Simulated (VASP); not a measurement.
# MgS: electric field gradients with PBEsol

MgS:

```
CELL_PARAMETERS angstrom
0.00000 2.60165 2.57563
2.60165 0.00000 2.57563
2.60165 2.60165 0.00000
ATOMIC_POSITIONS crystal
Mg 0.00000 0.00000 0.00000
S 0.50000 0.50000 0.50000
```

This cell differs from its parent crystal: zz strain of -1 %.

- Program: VASP 6.6.1
- Task: electric field gradients
- Functional: PBEsol
- Potentials or basis: VASP PAW PBE potentials, release 64 (Mg, S)
- Cutoff: 520 eV
- k mesh: 10 × 10 × 10
- Occupations: fermi-dirac, width 0.03 eV
- Spin: no spin polarisation
- Dipole correction: no
- Further INCAR settings: ALGO = Normal; EDIFF = 1e-08; NBANDS = 11

* Pressure: -0.4 GPa
* Band gap on the k mesh: 2.68 eV (least direct gap 3.66 eV)
* Largest electric field gradient by atom: Mg -1.7; S -0.9 V/Å²

Stress tensor (GPa, compression positive):
```
-0.73  0.00  0.00
 0.00 -0.73  0.00
 0.00  0.00  0.39
```

Levels at points of the mesh, in eV from the valence-band top:
| k point | band 2 | band 3 | band 4 | band 5 | band 6 | band 7 |
| --- | --- | --- | --- | --- | --- | --- |
| (0.00, 0.00, 0.00) | -0.04 | 0.00 | 0.00 | 3.66 | 7.80 | 7.80 |
| (0.50, 0.00, 0.00) | -4.96 | -0.64 | -0.61 | 4.40 | 6.77 | 6.88 |
| (0.50, 0.50, 0.00) | -4.32 | -1.78 | -1.78 | 2.68 | 4.17 | 12.02 |
| (0.50, 0.00, 0.50) | -4.33 | -1.77 | -1.69 | 2.73 | 4.21 | 11.92 |

Electric field gradients, principal values (V/Å²):
| atom | least | middle | greatest (by size) |
| --- | --- | --- | --- |
| 1 Mg | 0.842 | 0.842 | -1.683 |
| 2 S | 0.443 | 0.444 | -0.887 |

Wall time 40 s on 1 thread of Intel(R) Xeon(R) Processor (Emerald Rapids), on a shared host, peak memory 0.18 GiB.

Caveat: the cell differs from its parent crystal (zz strain of -1 %); without QUAD_EFG the Cq values of the log hold for a quadrupole moment of 1 mb, not for the nuclei; the PAW data sets were made with another functional, which shifts forces and pressure a little. A k mesh can miss the band edges.
